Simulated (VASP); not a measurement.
Input of a VASP 6.6.1 run:

Contents of POSCAR:

```
CoSi16
1.0
    0.0000000000      5.4300000000      5.4300000000
    5.4300000000      0.0000000000      5.4300000000
    5.4300000000      5.4300000000      0.0000000000
Si Co
16 1
Direct
    0.0088098575      0.0061061765     -0.0187670762
    0.1253098208      0.1253419007      0.1173802047
   -0.0081870074     -0.0069946268      0.4923225301
    0.1202717148      0.1234227114      0.6077293095
    0.0077257392      0.4982061721     -0.0010895297
    0.1343580304      0.6270687590      0.1149189157
   -0.0016384351      0.4936232168      0.5077943183
    0.1268376101      0.6185284747      0.6256659326
    0.4979998000      0.0071347097     -0.0005927565
    0.6265845929      0.1320209684      0.1172705262
    0.4905012637     -0.0013556011      0.5101281292
    0.6172067518      0.1275170015      0.6261308884
    0.5045494202      0.5022983053      0.0172769383
    0.6330996790      0.6326129866      0.1327345610
    0.4995077388      0.5003926208      0.5077061710
    0.6161161611      0.6195990293      0.6437694981
    0.8126061623      0.8128449951      0.3126148393
```

File INCAR.step1:

```
ALGO = Normal
EDIFF = 1E-5
ENCUT = 580
GGA = PE
GGA_COMPAT = False
ISMEAR = 0
ISPIN = 2
LASPH = True
LCHARG = False
LMAXMIX = 4
LREAL = False
LWAVE = True
MAGMOM = 0 0 0 0 0 0 0 0 0 0 0 0 0 0 0 0 1
NBANDS = 54
NELM = 200
PREC = Accurate
SIGMA = 0.05
```

Contents of INCAR.step2:

```
ALGO = Normal
EDIFF = 1E-6
ENCUT = 580
GGA_COMPAT = False
ISIF = 2
ISMEAR = 0
ISPIN = 2
ISTART = 1
IVDW = 12
LASPH = True
LCHARG = True
LELF = True
LMAXMIX = 4
LMIXTAU = True
LORBIT = 11
LREAL = False
LVHAR = True
LWAVE = False
MAGMOM = 0 0 0 0 0 0 0 0 0 0 0 0 0 0 0 0 1
METAGGA = R2SCAN
NBANDS = 54
NELM = 200
PREC = Accurate
SIGMA = 0.05
VDW_A1 = 0.49484001
VDW_A2 = 5.73083694
VDW_S6 = 1.0
VDW_S8 = 0.78981345
```

KPOINTS

```
k-points
0
Gamma
  2 2 2
```

Potentials or basis: VASP PAW PBE potentials, release 64 (Si, Co).

Launch:

```sh
$ cat potpaw_PBE.64/Si/POTCAR potpaw_PBE.64/Co/POTCAR > POTCAR
$ cp INCAR.step1 INCAR
$ mpirun -np 1 vasp_std > vasp.out
$ cp INCAR.step2 INCAR
$ mpirun -np 1 vasp_std > vasp.out
```

(1) What does it give for the site moments?

(2) Estimate the dispersion energy per atom.

Results:

(1) Si -0.00, +0.00, +0.01 (each value once); Co +1.14 μB.

(2) -0.153 eV.

Caveat: the k points lie up to 0.50 Å⁻¹ apart.

Time and hardware: the r2SCAN+D3(BJ) single point behind this (17 atoms in its input) took 35 min of wall time on one MPI rank of Intel Xeon Platinum 8488C (Sapphire Rapids). The host was shared with other jobs, which can slow a run.
